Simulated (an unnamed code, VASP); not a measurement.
**TePt4Se7 in VASP and in the unnamed code**

Contents of INCAR:

```
  ALGO = Normal
  DIPOL = 0.5 0.5 0.500
  EDIFF = 1E-6
  ENCUT = 400
  GGA = PE
  GGA_COMPAT = F
  IDIPOL = 3
  ISIF = 2
  ISMEAR = 0
  IVDW = 12
  LASPH = T
  LCHARG = T
  LDIPOL = T
  LELF = T
  LREAL = F
  LVACPOTAV = T
  LVHAR = T
  LWAVE = F
  NBANDS = 56
  NELM = 120
  NELMDL = -8
  PREC = Accurate
  SIGMA = 0.05
```

File KPOINTS:

```
k-points
0
Gamma
  9 9 1
```

The input POSCAR:

```
TePt4Se7
1.0
    7.4121394546      0.0000000000      0.0000000000
   -3.7060697273      6.4191010641      0.0000000000
    0.0000000000      0.0000000000     22.6503429153
Pt Se Te
4 7 1
Direct
    0.0040109683      0.0020054842      0.4994115775
    0.0000000000      0.5000000000      0.4996849042
    0.4979945158      0.0020054842      0.4994115775
    0.4979945158      0.4959890317      0.4994115775
    0.1670535641      0.3329464359      0.5579069784
    0.1670535641      0.8341071282      0.5579069784
    0.6658928718      0.3329464359      0.5579069784
    0.3333333333      0.1666666667      0.4371637590
    0.3341529918      0.6670764959      0.4415644805
    0.8329235041      0.1658470082      0.4415644805
    0.8329235041      0.6670764959      0.4415644805
    0.6666666667      0.8333333333      0.5665025046
```

Input for the unnamed code:

```yaml
crystal:
  lattice:
    - [7.4121394546, 0.0, 0.0]
    - [-3.7060697273, 6.4191010641, 0.0]
    - [0.0, 0.0, 22.6503429153]
  atoms:
    - { symbol: Pt, position: [0.0040109683, 0.0020054842, 0.4994115775] }
    - { symbol: Pt, position: [0.0, 0.5, 0.4996849042] }
    - { symbol: Pt, position: [0.4979945158, 0.0020054842, 0.4994115775] }
    - { symbol: Pt, position: [0.4979945158, 0.4959890317, 0.4994115775] }
    - { symbol: Se, position: [0.1670535641, 0.3329464359, 0.5579069784] }
    - { symbol: Se, position: [0.1670535641, 0.8341071282, 0.5579069784] }
    - { symbol: Se, position: [0.6658928718, 0.3329464359, 0.5579069784] }
    - { symbol: Te, position: [0.6666666667, 0.8333333333, 0.5665025046] }
    - { symbol: Se, position: [0.3333333333, 0.1666666667, 0.437163759] }
    - { symbol: Se, position: [0.3341529918, 0.6670764959, 0.4415644805] }
    - { symbol: Se, position: [0.8329235041, 0.1658470082, 0.4415644805] }
    - { symbol: Se, position: [0.8329235041, 0.6670764959, 0.4415644805] }
basis:
  ecutwfc: 420.0
  fft_grid_basis: typed
kpoints:
  mp_grid: { grid: [9, 9, 1] }
hamiltonian:
  xc: pbe
  dispersion: d3bj
  pseudopotentials: { kind: paw }
scf:
  occupations: { method: gaussian, width: 0.05 }
output:
  forces: true
  eigenvalues: true
  band_densities:
    - { e_range: [-2.6, -1.8] }
    - { e_range: [-1.8, -1.2] }
    - { e_range: [-1.2, -0.85] }
    - { e_range: [-0.85, 0.0] }
    - { e_range: [0.0, 0.85] }
    - { e_range: [0.85, 1.2] }
    - { e_range: [1.2, 1.8] }
    - { e_range: [1.8, 2.4] }
  band_residual_tolerance: 1.0e-05
  write_potential: true
  elf: true
  write_density: true
  volumetric_format: npy
efield:
  axis: 3
  dipole_correction: true
  ramp_width: 0.04
checkpoint:
  read: start.run
  write: ck
  compress: false
  write_wavefunctions: false
  write_every: 100000
```

Alike in both runs: task single point; functional PBE; dispersion D3(BJ); k mesh 9 × 9 × 1; occupations gaussian, width 0.05 eV; no spin polarisation.

|  | VASP | unnamed code |
| --- | --- | --- |
| version | VASP 6.6.1 | unnamed code |
| potentials or method | VASP PAW PBE potentials, release 64 (Pt, Se, Te), cutoff 400 eV | scalar-relativistic, plane waves, PAW |
| valence electrons in the cell | 88 | 200 |

|  | VASP | unnamed code | unnamed code less VASP |
| --- | --- | --- | --- |
| gap on the k mesh at the Fermi level (eV) | 1.16 | 1.17 | +0.010 |
| rms of the force components (eV/Å) | 0.011 | 0.008 | -0.0027 |

VASP's potentials hold 88 valence electrons a cell and the unnamed code's 200, so a difference there can come from the potentials and not from the codes. The unnamed code's warnings: published levels not confirmed.

Neither program's run includes spin-orbit coupling.

Run times:

|  | VASP | unnamed code |
| --- | --- | --- |
| wall time | not given | 64 s |
| run on | 1 core | 4 threads |
| processor | Intel Xeon 8259CL | AMD EPYC 7R43 (Zen 3) |
| launch command | `mpirun -np 1 vasp_std > vasp.out` | `dft run input.yaml --threads 4 --pin off --max-ram 8847MiB --backend cpu --events-out ev --progress --plain --runs-dir out` |

Each time is that of a single run on a shared host, so it is rough. A run may also have computed things that aren't shown. The unnamed code was a development build.
